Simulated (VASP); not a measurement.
# CeC (Fm-3m) in VASP: a series of runs, part 2 of 2

VASP 6.6.1.

## 3. Single point, PBE, collinear spin, ferromagnetic start

Input file INCAR:

```
  PREC = Accurate
  ENCUT = 600
  EDIFF = 1E-6
  ISMEAR = -1
  SIGMA = 0.05
  LREAL = False
  LASPH = True
  NELM = 200
  ALGO = Normal
  ISIF = 2
  LWAVE = False
  LCHARG = False
  ISPIN = 2
  MAGMOM = -0.82 0
  LORBIT = 11
  LMAXMIX = 6
  GGA = PE
  NBANDS = 19
  GGA_COMPAT = False
```

Input file KPOINTS:

```
regular mesh
0
Gamma
  9 9 9
```

Input file POSCAR:

```
CeC
1.0
    0.0000000000      2.5960690000      2.5960690000
    2.5960690000      0.0000000000      2.5960690000
    2.5960690000      2.5960690000      0.0000000000
Ce C
1 1
Direct
    0.0000000000      0.0000000000      0.0000000000
    0.5000000000      0.5000000000      0.5000000000
```

Potentials or basis: VASP PAW PBE potentials, release 64 (Ce, C).

Launch:

```console
cat potpaw_PBE.64/Ce/POTCAR potpaw_PBE.64/C/POTCAR > POTCAR
mpirun -np 1 vasp_std > vasp.out
```

OUTCAR:

```text
PREC = Accurate
   ENCUT = 600
   EDIFF = 1E-6
   ISMEAR = -1
   LREAL = False
   LASPH = True
   NELM = 200
   ISIF = 2
   ISPIN = 2
   LORBIT = 11
   GGA = PE

 ion  position               nearest neighbor table
   1  0.000  0.000  0.000-   2 2.60   2 2.60   2 2.60   2 2.60   2 2.60   2 2.60
   2  0.500  0.500  0.500-   1 2.60   1 2.60   1 2.60   1 2.60   1 2.60   1 2.60

  LATTYP: Found a face centered cubic cell.
 ALAT       =     5.1921380000

  Lattice vectors:

 A1 = (   0.0000000000,   2.5960690000,   2.5960690000)
 A2 = (   2.5960690000,   0.0000000000,   2.5960690000)
 A3 = (   2.5960690000,   2.5960690000,   0.0000000000)

Analysis of symmetry for initial positions (statically):
=====================================================================
 Subroutine PRICEL returns:
 Original cell was already a primitive cell.

 Routine SETGRP: Setting up the symmetry group for a
 face centered cubic supercell.

 Subroutine GETGRP returns: Found 48 space group operations
 (whereof 48 operations were pure point group operations)
 out of a pool of 48 trial point group operations.

The static configuration has the point symmetry O_h .

Analysis of symmetry for dynamics (positions and initial velocities):
=====================================================================
 Subroutine PRICEL returns:
 Original cell was already a primitive cell.

 Routine SETGRP: Setting up the symmetry group for a
 face centered cubic supercell.

 Subroutine GETGRP returns: Found 48 space group operations
 (whereof 48 operations were pure point group operations)
 out of a pool of 48 trial point group operations.

The dynamic configuration has the point symmetry O_h .

Analysis of structural, dynamic, and magnetic symmetry:
=====================================================================
 Subroutine PRICEL returns:
 Original cell was already a primitive cell.

 Routine SETGRP: Setting up the symmetry group for a
[... 152 lines left out ...]
  free energy    TOTEN  =       -15.27118953 eV

  energy without entropy =      -15.25711351  energy(sigma->0) =      -15.26415152

 E-fermi :   7.3916     XC(G=0): -11.2643

 val. band max:        7.3450175531   @ k =  -0.4444   0.3333   0.0000
 cond. band min:       7.4279872909   @ k =   0.2222   0.2222   0.0000
 fundamental gap:      0.0829697378
 Fermi energy:         7.3916410817

 spin component 1

 k-point     1 :       0.0000    0.0000    0.0000
  band No.  band energies     occupation
      1     -26.5818      1.00000
      2      -8.5818      1.00000
      3      -8.5818      1.00000
      4      -8.5818      1.00000
      5      -1.7300      1.00000
      6       6.7556      1.00000
[... 517 lines left out ...]
     18      14.9432      0.00000
     19      14.9432      0.00000

 [... further k-points ...]

 spin component 2

 k-point     1 :       0.0000    0.0000    0.0000
  band No.  band energies     occupation
      1     -26.5819      1.00000
      2      -8.5818      1.00000
      3      -8.5818      1.00000
      4      -8.5818      1.00000
      5      -1.7300      1.00000
      6       6.7555      1.00000
[... 517 lines left out ...]
     18      14.9432      0.00000
     19      14.9433      0.00000

 [... further k-points ...]

------------------------ aborting loop because EDIFF is reached ----------------------------------------

  FORCE on cell =-STRESS in cart. coord.  units (eV):
  Direction    XX          YY          ZZ          XY          YZ          ZX
  --------------------------------------------------------------------------------------
  -------------------------------------------------------------------------------------
  Total       -0.0321048     -0.0321048     -0.0321048      0.0000000     -0.0000000      0.0000000
  in kB       -1.4699477     -1.4699477     -1.4699477      0.0000000     -0.0000000      0.0000000
  external PRESSURE =      -1.4699477 kB  Pullay stress =       0.0000000 kB

 VOLUME and BASIS-vectors are now :
 -----------------------------------------------------------------------------
  energy-cutoff  :      600.00
  volume of cell :       34.99
      direct lattice vectors                 reciprocal lattice vectors
     0.000000000  2.596069000  2.596069000    -0.192598887  0.192598887  0.192598887
     2.596069000  0.000000000  2.596069000     0.192598887 -0.192598887  0.192598887
     2.596069000  2.596069000  0.000000000     0.192598887  0.192598887 -0.192598887

 POSITION                                       TOTAL-FORCE (eV/Angst)
 -----------------------------------------------------------------------------------
      0.00000      0.00000      0.00000        -0.000000      0.000000     -0.000000
      2.59607      2.59607      2.59607         0.000000     -0.000000      0.000000
 -----------------------------------------------------------------------------------
    total drift:                               -0.000000      0.000000      0.000000

  FREE ENERGIE OF THE ION-ELECTRON SYSTEM (eV)
  ---------------------------------------------------
  free  energy   TOTEN  =       -15.2711895274 eV

  energy  without entropy=      -15.2571135120  energy(sigma->0) =      -15.26415152

 total charge

# of ion       s       p       d       f       tot
--------------------------------------------------
    1        2.043   5.739   1.014   0.863   9.660
    2        0.910   1.362   0.000   0.000   2.272
--------------------------------------------------
tot          2.953   7.101   1.014   0.863  11.932

 magnetization (x)

# of ion       s       p       d       f       tot
--------------------------------------------------
    1        0.000   0.000  -0.000  -0.000   0.000
    2       -0.000   0.000   0.000   0.000   0.000
--------------------------------------------------
tot          0.000   0.000  -0.000  -0.000   0.000
```

OSZICAR:

```text
N       E                     dE             d eps       ncg     rms          rms(c)
DAV:   1     0.123512223168E+03    0.12351E+03   -0.69293E+03  2708   0.113E+03
DAV:   2    -0.209584515541E+01   -0.12561E+03   -0.97678E+02  2887   0.193E+02
[... 14 lines left out ...]
DAV:  17    -0.152713706246E+02    0.41767E-04   -0.10387E-03  3139   0.383E-01    0.117E-01
DAV:  18    -0.152712162826E+02    0.15434E-03   -0.14980E-04  3978   0.134E-01    0.510E-02
DAV:  19    -0.152712092087E+02    0.70739E-05   -0.57628E-06  3861   0.185E-02    0.387E-02
DAV:  20    -0.152711905801E+02    0.18629E-04   -0.14994E-05  2906   0.474E-02    0.108E-02
DAV:  21    -0.152711895789E+02    0.10011E-05   -0.17436E-06  3100   0.121E-02    0.566E-03
DAV:  22    -0.152711895274E+02    0.51559E-07   -0.43090E-07  1475   0.496E-03
   1 F= -.15271190E+02 E0= -.15264152E+02  d E =-.140760E-01  mag=     0.0000
```

Run time: 2.2 min. Hardware: 1 thread of Intel Xeon 8481C, shared host; peak memory 0.23 GiB.

What came out:

- Free energy: -15.2712 eV
- Pressure: -0.1 GPa
- Band gap on the k mesh: zero (filled and empty bands overlap)
- Net moment: 0.00 μB per cell
- Valence electrons inside the program's atomic spheres: Ce 9.66; C 2.27

Levels at points of the mesh, in eV from the Fermi level:
Spin up:
| k point | band 4 | band 5 | band 6 | band 7 | band 8 | band 9 | band 10 | band 11 | band 12 | band 13 |
| --- | --- | --- | --- | --- | --- | --- | --- | --- | --- | --- |
| (0.00, 0.00, 0.00) | -15.97 | -9.12 | -0.64 | -0.64 | -0.64 | 0.26 | 0.93 | 0.93 | 0.93 | 2.27 |
Spin down:
| k point | band 6 | band 7 | band 8 | band 9 | band 10 | band 11 |
| --- | --- | --- | --- | --- | --- | --- |
| (0.00, 0.00, 0.00) | -0.64 | -0.64 | -0.64 | 0.26 | 0.93 | 0.93 |

Caveat: the magnetic or orbital state may not be the lowest; the moments typed at the start vanished in this run; spin-orbit coupling is left out, which moves the levels of the heavy elements; semilocal functionals describe open f shells poorly, which spoils levels, moments and volumes.

## 4. Single point, PBE, collinear spin, ferromagnetic start

Input file INCAR:

```
SYSTEM = CeC
PREC = Accurate
ENCUT = 600
EDIFF = 1E-6
ISMEAR = -1
SIGMA = 0.05
LREAL = .FALSE.
LASPH = .TRUE.
NELM = 200
ALGO = Normal
ISIF = 2
LWAVE = .FALSE.
LCHARG = .TRUE.
ISPIN = 2
MAGMOM = 0.2 0
LORBIT = 11
NUPDOWN = 0.2
LMAXMIX = 6
GGA = PE
LELF = .TRUE.
LVHAR = .TRUE.
NBANDS = 19
GGA_COMPAT = .FALSE.
```

Input file KPOINTS:

```
regular mesh
0
G
  7 7 7
  0 0 0
```

POSCAR is that of step 3.

Potentials or basis: VASP PAW PBE potentials, release 64 (Ce, C).

Launch:

```console
cat potpaw_PBE.64/Ce/POTCAR potpaw_PBE.64/C/POTCAR > POTCAR
mpirun -np 1 vasp_std > vasp.out
```

OUTCAR:

```text
SYSTEM = CeC
   PREC = Accurate
   ENCUT = 600
   EDIFF = 1E-6
   ISMEAR = -1
   LREAL = .FALSE.
   LASPH = .TRUE.
   NELM = 200
   ISIF = 2
   ISPIN = 2
   LORBIT = 11
   NUPDOWN = 0.2
   GGA = PE

 ion  position               nearest neighbor table
   1  0.000  0.000  0.000-   2 2.60   2 2.60   2 2.60   2 2.60   2 2.60   2 2.60
   2  0.500  0.500  0.500-   1 2.60   1 2.60   1 2.60   1 2.60   1 2.60   1 2.60

  LATTYP: Found a face centered cubic cell.
 ALAT       =     5.1921380000

  Lattice vectors:

 A1 = (   0.0000000000,   2.5960690000,   2.5960690000)
 A2 = (   2.5960690000,   0.0000000000,   2.5960690000)
 A3 = (   2.5960690000,   2.5960690000,   0.0000000000)

Analysis of symmetry for initial positions (statically):
=====================================================================
 Subroutine PRICEL returns:
 Original cell was already a primitive cell.

 Routine SETGRP: Setting up the symmetry group for a
[... 636 lines left out ...]
      6       6.7881      0.99996
[... 417 lines left out ...]
      6       5.6783      1.00000
[... 11 lines left out ...]
     18      14.7472      0.00000
     19      15.5590      0.00000

------------------------ aborting loop because EDIFF is reached ----------------------------------------

  FORCE on cell =-STRESS in cart. coord.  units (eV):
  Direction    XX          YY          ZZ          XY          YZ          ZX
  --------------------------------------------------------------------------------------
  -------------------------------------------------------------------------------------
  Total        0.0458586      0.0458586      0.0458586     -0.0000000      0.0000000      0.0000000
  in kB        2.0996778      2.0996778      2.0996778     -0.0000000      0.0000000      0.0000000
  external PRESSURE =       2.0996778 kB  Pullay stress =       0.0000000 kB

 VOLUME and BASIS-vectors are now :
 -----------------------------------------------------------------------------
  energy-cutoff  :      600.00
  volume of cell :       34.99
      direct lattice vectors                 reciprocal lattice vectors
     0.000000000  2.596069000  2.596069000    -0.192598887  0.192598887  0.192598887
     2.596069000  0.000000000  2.596069000     0.192598887 -0.192598887  0.192598887
     2.596069000  2.596069000  0.000000000     0.192598887  0.192598887 -0.192598887

 POSITION                                       TOTAL-FORCE (eV/Angst)
 -----------------------------------------------------------------------------------
      0.00000      0.00000      0.00000         0.000000     -0.000000      0.000000
      2.59607      2.59607      2.59607        -0.000000      0.000000     -0.000000
 -----------------------------------------------------------------------------------
    total drift:                               -0.000000      0.000000      0.000000

  FREE ENERGIE OF THE ION-ELECTRON SYSTEM (eV)
  ---------------------------------------------------
  free  energy   TOTEN  =       -15.2591094338 eV

  energy  without entropy=      -15.2436921665  energy(sigma->0) =      -15.25140080

 total charge

# of ion       s       p       d       f       tot
--------------------------------------------------
    1        2.043   5.740   1.012   0.865   9.660
    2        0.910   1.362   0.000   0.000   2.272
--------------------------------------------------
tot          2.953   7.102   1.012   0.865  11.932

 magnetization (x)

# of ion       s       p       d       f       tot
--------------------------------------------------
    1        0.000   0.010   0.031   0.059   0.100
    2        0.000   0.022   0.000   0.000   0.023
--------------------------------------------------
tot          0.001   0.032   0.031   0.059   0.123
```

OSZICAR:

```text
N       E                     dE             d eps       ncg     rms          rms(c)
DAV:   1     0.124355368191E+03    0.12436E+03   -0.70157E+03  1568   0.114E+03
DAV:   2    -0.113146347574E+01   -0.12549E+03   -0.96927E+02  1621   0.194E+02
[... 12 lines left out ...]
DAV:  15    -0.152591715894E+02    0.36872E-04   -0.15791E-03  2431   0.330E-01    0.116E-01
DAV:  16    -0.152591495805E+02    0.22009E-04   -0.85567E-05  2453   0.103E-01    0.393E-02
DAV:  17    -0.152591239754E+02    0.25605E-04   -0.42551E-05  2183   0.335E-02    0.354E-02
DAV:  18    -0.152591117464E+02    0.12229E-04   -0.10971E-05  2263   0.313E-02    0.142E-02
DAV:  19    -0.152591102323E+02    0.15141E-05   -0.52441E-07  1245   0.872E-03    0.791E-03
DAV:  20    -0.152591094338E+02    0.79848E-06   -0.36948E-07   889   0.654E-03
   1 F= -.15259109E+02 E0= -.15251401E+02  d E =-.154173E-01  mag=     0.2000
```

Run time: 48 s. Hardware: 1 thread of Intel Xeon 8481C, shared host; peak memory 0.22 GiB.

What came out:

* Free energy: -15.2591 eV
* Pressure: 0.2 GPa
* Net moment: 0.20 μB per cell
* Site moments: Ce +0.10; C +0.02 μB
* Valence electrons inside the program's atomic spheres: Ce 9.66; C 2.27

Caveat: the magnetic or orbital state may not be the lowest; spin-orbit coupling is left out, which moves the levels of the heavy elements; the total moment is fixed, so each spin has its own Fermi level and the state may be an excited one; semilocal functionals describe open f shells poorly, which spoils levels, moments and volumes. The state reached can hang on the start; a lower one may exist.

## 5. Single point, PBE, collinear spin, ferromagnetic start

Input file INCAR:

```
PREC = Accurate
ENCUT = 600
EDIFF = 1E-6
ISMEAR = -1
SIGMA = 0.05
LREAL = False
LASPH = True
NELM = 200
ALGO = Normal
ISIF = 2
LWAVE = False
LCHARG = True
ISPIN = 2
MAGMOM = 0.5 0
LORBIT = 11
NUPDOWN = 0.5
LMAXMIX = 6
GGA = PE
LELF = True
LVHAR = True
NBANDS = 19
GGA_COMPAT = False
```

Input file KPOINTS:

```
regular mesh
0
Gamma
  7 7 7
```

POSCAR is that of step 4.

Launch:

```console
cat potpaw_PBE.64/Ce/POTCAR potpaw_PBE.64/C/POTCAR > POTCAR
mpirun -np 1 vasp_std > vasp.out
```

It took 66 s on 1 thread of Intel Xeon (Emerald Rapids), shared host; peak memory 0.21 GiB.

It converged, with:

```yaml
Free_energy: -15.2173 eV
Pressure: -0.5 GPa
Net_moment: 0.50 μB per cell
Site_moments: Ce +0.25; C +0.07 μB
Valence_electrons_inside_the_program's_atomic_spheres: Ce 9.67; C 2.27
```

Caveat: the magnetic or orbital state may not be the lowest; spin-orbit coupling is left out, which moves the levels of the heavy elements; the total moment is fixed, so each spin has its own Fermi level and the state may be an excited one; semilocal functionals describe open f shells poorly, which spoils levels, moments and volumes. The state reached can hang on the start; a lower one may exist.

## 6. Single point, LDA, collinear spin, ferromagnetic start

Input file INCAR:

```
SYSTEM = CeC
  PREC = Accurate
  ENCUT = 600
  EDIFF = 1E-6
  ISMEAR = 0
  SIGMA = 0.02
  LREAL = .FALSE.
  LASPH = .TRUE.
  NELM = 200
  ALGO = Normal
  ISIF = 2
  LWAVE = .FALSE.
  LCHARG = .TRUE.
  ISPIN = 2
  MAGMOM = 1 0
  LORBIT = 11
  LMAXMIX = 6
  GGA = CA
  LELF = .TRUE.
  LVHAR = .TRUE.
  NBANDS = 19
  GGA_COMPAT = .FALSE.
```

Input file KPOINTS:

```
Automatic mesh
0
G
  9 9 9
  0 0 0
```

POSCAR is that of step 5.

Potentials or basis: VASP PAW LDA potentials, release 64 (Ce, C).

Launch:

```console
cat potpaw_LDA.64/Ce/POTCAR potpaw_LDA.64/C/POTCAR > POTCAR
mpirun -np 1 vasp_std > vasp.out
```

It took 4.3 min on 1 thread of Intel Xeon (Emerald Rapids), shared host; peak memory 0.21 GiB.

It converged, with:

```yaml
Free_energy: -16.8425 eV
Pressure: -6.7 GPa
Band_gap_on_the_k_mesh: zero (filled and empty bands overlap)
Net_moment: 0.00 μB per cell
Valence_electrons_inside_the_program's_atomic_spheres: Ce 9.68; C 2.26
```

Levels at points of the mesh, in eV from the Fermi level:
Spin up:
| k point | band 4 | band 5 | band 6 | band 7 | band 8 | band 9 | band 10 | band 11 | band 12 | band 13 |
| --- | --- | --- | --- | --- | --- | --- | --- | --- | --- | --- |
| (0.00, 0.00, 0.00) | -15.79 | -8.96 | -0.65 | -0.65 | -0.65 | 0.22 | 0.87 | 0.87 | 0.87 | 2.25 |
Spin down:
| k point | band 4 | band 5 | band 6 | band 7 | band 8 | band 9 | band 10 | band 11 | band 12 | band 13 |
| --- | --- | --- | --- | --- | --- | --- | --- | --- | --- | --- |
| (0.00, 0.00, 0.00) | -15.79 | -8.96 | -0.65 | -0.65 | -0.65 | 0.22 | 0.87 | 0.87 | 0.87 | 2.25 |

Caveat: the magnetic or orbital state may not be the lowest; the cell stands under tension; the moments typed at the start vanished in this run; spin-orbit coupling is left out, which moves the levels of the heavy elements; semilocal functionals describe open f shells poorly, which spoils levels, moments and volumes. The state reached can hang on the start; a lower one may exist.

## 7. The runs side by side

| level | potentials or basis | fixed moment (μB) | k mesh | smearing | gap on the mesh (eV) | pressure (GPa) | moment (μB) |
| --- | --- | --- | --- | --- | --- | --- | --- |
| PBE | VASP PAW PBE potentials, release 64 (Ce, C) | 1.5 | 7 × 7 × 7 | fermi-dirac 0.05 eV | - | 0.8 | 1.50 |
| PBE | VASP PAW PBE potentials, release 64 (Ce, C) | - | 9 × 9 × 9 | fermi-dirac 0.05 eV | none | -0.1 | 0.00 |
| PBE | VASP PAW PBE potentials, release 64 (Ce, C) | 0.2 | 7 × 7 × 7 | fermi-dirac 0.05 eV | - | 0.2 | 0.20 |
| PBE | VASP PAW PBE potentials, release 64 (Ce, C) | 0.5 | 7 × 7 × 7 | fermi-dirac 0.05 eV | - | -0.5 | 0.50 |
| LDA | VASP PAW LDA potentials, release 64 (Ce, C) | - | 9 × 9 × 9 | gaussian 0.02 eV | none | -6.7 | 0.00 |

Alike in all rows: task single point; spin collinear, ferromagnetic start; cell as given; cutoff (eV) 600.

Caveats: the magnetic or orbital state may not be the lowest; spin-orbit coupling is left out, which moves the levels of the heavy elements; semilocal functionals describe open f shells poorly, which spoils levels, moments and volumes; the total moment is fixed, so each spin has its own Fermi level and the state may be an excited one (at least some runs); the moments typed at the start vanished in this run (at least some runs); the cell stands under tension (at least some runs).

Absolute energies hang on the potentials; compare differences alone.

The gap in the log of VASP goes by the Fermi energy; the results here count the filled bands.